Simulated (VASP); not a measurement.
# HfRu (Pm-3m) in VASP: single point with LDA

Aim: the single point of HfRu with LDA.

All numbers are computed with VASP 6.6.1; they aren't measurements. Logs are shortened: lines on timing, memory, paths and dates and some standing lists are left out, and cuts for length are marked.

### 1 The cell of the first run

The structure is cubic, space group Pm-3m (No. 221). Conventional cell: a = 3.233 Å, b = 3.233 Å, c = 3.233 Å, α = 90.00°, β = 90.00°, γ = 90.00°. Within 3.7 Å of Hf (site symmetry m-3m) lie 8 Ru at 2.80 Å and 6 Hf at 3.23 Å. Ru (site symmetry m-3m) has 8 Hf at 2.80 Å and 6 Ru at 3.23 Å within 3.7 Å.

### 2 Single point, LDA

Input file INCAR:

```
SYSTEM = HfRu
PREC = Accurate
ENCUT = 500
EDIFF = 1E-6
ISMEAR = 1
SIGMA = 0.1
LREAL = .FALSE.
LASPH = .TRUE.
NELM = 120
ALGO = Normal
ISIF = 2
LWAVE = .FALSE.
LCHARG = .FALSE.
NBANDS = 19
GGA_COMPAT = .FALSE.
```

Input file KPOINTS:

```
regular mesh
0
G
  7 7 7
  0 0 0
```

Input file POSCAR:

```
HfRu
1.0
    3.2330000000      0.0000000000      0.0000000000
    0.0000000000      3.2330000000      0.0000000000
    0.0000000000      0.0000000000      3.2330000000
Hf Ru
1 1
Direct
    0.0000000000      0.0000000000      0.0000000000
    0.5000000000      0.5000000000      0.5000000000
```

Potentials or basis: VASP PAW LDA potentials, release 64 (Hf_pv, Ru_pv).

Run with:

```console
$ cat potpaw_LDA.64/Hf_pv/POTCAR potpaw_LDA.64/Ru_pv/POTCAR > POTCAR
$ mpirun -np 1 vasp_std > vasp.out
```

OUTCAR:

```text
SYSTEM = HfRu
   PREC = Accurate
   ENCUT = 500
   EDIFF = 1E-6
   ISMEAR = 1
   LREAL = .FALSE.
   LASPH = .TRUE.
   NELM = 120
   ISIF = 2

 ion  position               nearest neighbor table
   1  0.000  0.000  0.000-   2 2.80   2 2.80   2 2.80   2 2.80   2 2.80   2 2.80   2 2.80   2 2.80

   2  0.500  0.500  0.500-   1 2.80   1 2.80   1 2.80   1 2.80   1 2.80   1 2.80   1 2.80   1 2.80

  LATTYP: Found a simple cubic cell.
 ALAT       =     3.2330000000

  Lattice vectors:

 A1 = (   3.2330000000,   0.0000000000,   0.0000000000)
 A2 = (   0.0000000000,   3.2330000000,   0.0000000000)
 A3 = (   0.0000000000,   0.0000000000,   3.2330000000)

Analysis of symmetry for initial positions (statically):
=====================================================================
 Subroutine PRICEL returns:
 Original cell was already a primitive cell.

 Routine SETGRP: Setting up the symmetry group for a
 simple cubic supercell.

 Subroutine GETGRP returns: Found 48 space group operations
 (whereof 48 operations were pure point group operations)
 out of a pool of 48 trial point group operations.

The static configuration has the point symmetry O_h .

Analysis of symmetry for dynamics (positions and initial velocities):
=====================================================================
 Subroutine PRICEL returns:
 Original cell was already a primitive cell.

 Routine SETGRP: Setting up the symmetry group for a
 simple cubic supercell.

 Subroutine GETGRP returns: Found 48 space group operations
 (whereof 48 operations were pure point group operations)
 out of a pool of 48 trial point group operations.

The dynamic configuration has the point symmetry O_h .

 Subroutine INISYM returns: Found 48 space group operations
 (whereof 48 operations are pure point group operations),
 and found     1 'primitive' translations

----------------------------------------------------------------------------------------

                                     Primitive cell

  volume of cell :      33.7923

  direct lattice vectors                    reciprocal lattice vectors
     3.233000000  0.000000000  0.000000000     0.309310238  0.000000000  0.000000000
     0.000000000  3.233000000  0.000000000     0.000000000  0.309310238  0.000000000
     0.000000000  0.000000000  3.233000000     0.000000000  0.000000000  0.309310238

  length of vectors
     3.233000000  3.233000000  3.233000000     0.309310238  0.309310238  0.309310238

  position of ions in fractional coordinates (direct lattice)
     0.000000000  0.000000000  0.000000000
[... 65 lines left out ...]
   ISTART =      0    job   : 0-new  1-cont  2-samecut
   ICHARG =      2    charge: 1-file 2-atom 10-const
   ISPIN  =      1    spin polarized calculation?
   LNONCOLLINEAR =      F non collinear calculations
   LSORBIT =      F    spin-orbit coupling
   LASPH  =      T    aspherical Exc in radial PAW
   ENCUT  =  500.0 eV  36.75 Ry    6.06 a.u.   5.89  5.89  5.89*2*pi/ulx,y,z
   NELM   =    120;   NELMIN=  2; NELMDL= -5     # of ELM steps
   EDIFF  = 0.1E-05   stopping-criterion for ELM
   LREAL  =      F    real-space projection
[... 7 lines left out ...]
   TEBEG  =    0.0;   TEEND  =   0.0 temperature during run
   PSTRESS=    0.0 pullay stress
   NELECT =      24.0000    total number of electrons
   NUPDOWN=      -1.0000    fix difference up-down
   EMIN   =  10.00;   EMAX   =-10.00  energy-range for DOS
   EFERMI =   0.00;   METHOD = LEGACY
   ISMEAR =     1;   SIGMA  =   0.10  broadening in eV -4-tet -1-fermi 0-gaus
   EFERMI_NEDOS =   21; number of points for ismear=-14 and -15
   IALGO  =     38    algorithm
   IMIX   =      4    mixing-type and parameters
     AMIX     =   0.40;   BMIX     =  1.00
     AMIX_MAG =   1.60;   BMIX_MAG =  1.00
  volume/ion in A,a.u.               =      16.90       114.02
  Fermi-wavevector in a.u.,A,eV,Ry     =   1.460628  2.760186 29.027123  2.133433
  Thomas-Fermi vector in A             =   2.577055
   LORBIT       =      0    0 simple, 1 ext, 2 COOP (PROOUT), +10 PAW based schemes
   GGA     = CA    functional components
   LHFCALC =     F    Hartree Fock is set to
   AEXX    =    0.0000 exact exchange contribution
   IVDW    =     0    specifies the selected vdW correction
   LEPSILON=     F    determine dielectric tensor
   LRPA    =     F    only Hartree local field effects (RPA)
 non-spin polarized calculation
 Methfessel and Paxton  Order N= 1 SIGMA  =   0.10
  energy-cutoff  :      500.00
  volume of cell :       33.79
 maximum number of plane-waves:       876
 NGX is ok and might be reduce to    24

 number of electron      24.0000012 magnetization

 Free energy of the ion-electron system (eV)
  ---------------------------------------------------
  ext. energy  EPLUGINS =         0.00000000
  ---------------------------------------------------
  free energy    TOTEN  =       -22.92985489 eV

  energy without entropy =      -22.92841510  energy(sigma->0) =      -22.92937496

 E-fermi :   8.4826     XC(G=0): -12.9435

 val. band max:        8.1328427524   @ k =   0.4286   0.4286   0.1429
 cond. band min:       8.5125280554   @ k =   0.4286   0.4286   0.0000
 fundamental gap:      0.3796853030
 Fermi energy:         8.4826335705

 k-point     1 :       0.0000    0.0000    0.0000
  band No.  band energies     occupation
      1     -33.9705      2.00000
      2     -33.9705      2.00000
      3     -33.9705      2.00000
      4     -21.9434      2.00000
      5     -21.9434      2.00000
      6     -21.9434      2.00000
[... 417 lines left out ...]
      6     -22.2444      2.00000
[... 11 lines left out ...]
     18      16.4812      0.00000
     19      18.7579      0.00000

------------------------ aborting loop because EDIFF is reached ----------------------------------------

  FORCE on cell =-STRESS in cart. coord.  units (eV):
  Direction    XX          YY          ZZ          XY          YZ          ZX
  --------------------------------------------------------------------------------------
  -------------------------------------------------------------------------------------
  Total       -2.0432959     -2.0432959     -2.0432959      0.0000000      0.0000000      0.0000000
  in kB      -96.8779015    -96.8779015    -96.8779015      0.0000000      0.0000000      0.0000000
  external PRESSURE =     -96.8779015 kB  Pullay stress =       0.0000000 kB

 VOLUME and BASIS-vectors are now :
 -----------------------------------------------------------------------------
  energy-cutoff  :      500.00
  volume of cell :       33.79
      direct lattice vectors                 reciprocal lattice vectors
     3.233000000  0.000000000  0.000000000     0.309310238  0.000000000  0.000000000
     0.000000000  3.233000000  0.000000000     0.000000000  0.309310238  0.000000000
     0.000000000  0.000000000  3.233000000     0.000000000  0.000000000  0.309310238

 POSITION                                       TOTAL-FORCE (eV/Angst)
 -----------------------------------------------------------------------------------
      0.00000      0.00000      0.00000         0.000000      0.000000      0.000000
      1.61650      1.61650      1.61650         0.000000      0.000000      0.000000
 -----------------------------------------------------------------------------------
    total drift:                                0.000000      0.000000     -0.000000

  FREE ENERGIE OF THE ION-ELECTRON SYSTEM (eV)
  ---------------------------------------------------
  free  energy   TOTEN  =       -22.9298548886 eV

  energy  without entropy=      -22.9284150994  energy(sigma->0) =      -22.92937496
```

It took 7.4 s on 1 thread of Intel Xeon 8481C, shared host; peak memory 0.13 GiB.

What came out:

```
Free energy            : -22.9299 eV
Pressure               : -9.7 GPa
Band gap on the k mesh : zero (bands 12 and 13 overlap by 0.84 eV)
```

Caveat: the cell stands under tension; spin-orbit coupling is left out, which moves the levels of the heavy elements.

The gap in the log of VASP goes by the Fermi energy; the results here count the filled bands.